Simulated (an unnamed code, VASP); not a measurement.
Sb: VASP beside the unnamed code

Contents of INCAR:

```
ALGO = Normal
EDIFF = 1E-7
ENCUT = 520
ISIF = 2
ISMEAR = -1
LASPH = True
LCHARG = False
LREAL = False
LWAVE = False
NBANDS = 12
NELM = 60
PREC = Accurate
SIGMA = 0.1
```

KPOINTS

```
k-points
0
Gamma
  10 10 10
```

Contents of POSCAR:

```
Sb
1.0
    2.1456002536      1.2387628840      3.6587425366
   -2.1456002536      1.2387628840      3.6587425366
    0.0000000000     -2.4775257680      3.6587425366
Sb
2
Direct
    0.2359371474      0.2359371474      0.2359371474
    0.7640628526      0.7640628526      0.7640628526
```

Input for the unnamed code:

```yaml
crystal:
  lattice:
    - [2.1456002536, 1.238762884, 3.6587425366]
    - [-2.1456002536, 1.238762884, 3.6587425366]
    - [0.0, -2.477525768, 3.6587425366]
  atoms:
    - { symbol: Sb, position: [0.2359371474, 0.2359371474, 0.2359371474] }
    - { symbol: Sb, position: [0.7640628526, 0.7640628526, 0.7640628526] }
hamiltonian:
  xc: lda
  pseudopotentials:
    kind: paw
    paw:
      Sb: "pseudopotentials/Sb.paw"
basis:
  ecutwfc: 420
  fft_grid_basis: typed
kpoints:
  mp_grid: { grid: [10, 10, 10], shift: [0, 0, 0] }
magnetization:
  spin_polarized: false
scf:
  occupations: { method: fermi_dirac, width: 0.1 }
  lower_state_search: "off"
output:
  stress: true
  write_density: true
  write_potential: true
  elf: true
  volumetric_format: npy
```

Alike in both runs: task single point; functional LDA; k mesh 10 × 10 × 10; occupations fermi-dirac, width 0.1 eV; no spin polarisation.

```csv
,VASP,unnamed code
version,VASP 6.6.1,unnamed code
potentials or method,"VASP PAW LDA potentials, release 64 (Sb), cutoff 520 eV","plane waves (420 eV) with PAW, scalar-relativistic"
valence electrons in the cell,10,30
```

|  | VASP | unnamed code | unnamed code less VASP |
| --- | --- | --- | --- |
| pressure (GPa) | 0.3 | 0.0 | -0.29 |
| traceless stress, the component that is largest in VASP (GPa) | -0.09 | -0.03 | +0.062 |

LDA's correlation is that of Perdew and Zunger in VASP and of Perdew and Wang (1992) in the unnamed code. VASP's potentials hold 10 valence electrons a cell and the unnamed code's 30, so a difference there can come from the potentials and not from the codes.

Spin-orbit coupling is off throughout.

How long it took:

|  | VASP | unnamed code |
| --- | --- | --- |
| wall time | not given | 6.7 s |
| run on | 1 core | 2 threads |
| processor | AMD EPYC 7R43 (Zen 3) | Intel Xeon Platinum 8259CL (Skylake/Cascade Lake) |
| launch command | `mpirun -np 1 vasp_std > vasp.out` | `dft run input.yaml --threads 2 --pin off --max-ram 5120MiB --backend cpu --events-out ev --progress --plain --runs-dir out` |

Each time is that of a single run on a host shared with other jobs, which can slow it. A time includes anything else that the run computed. The unnamed code was a development build.
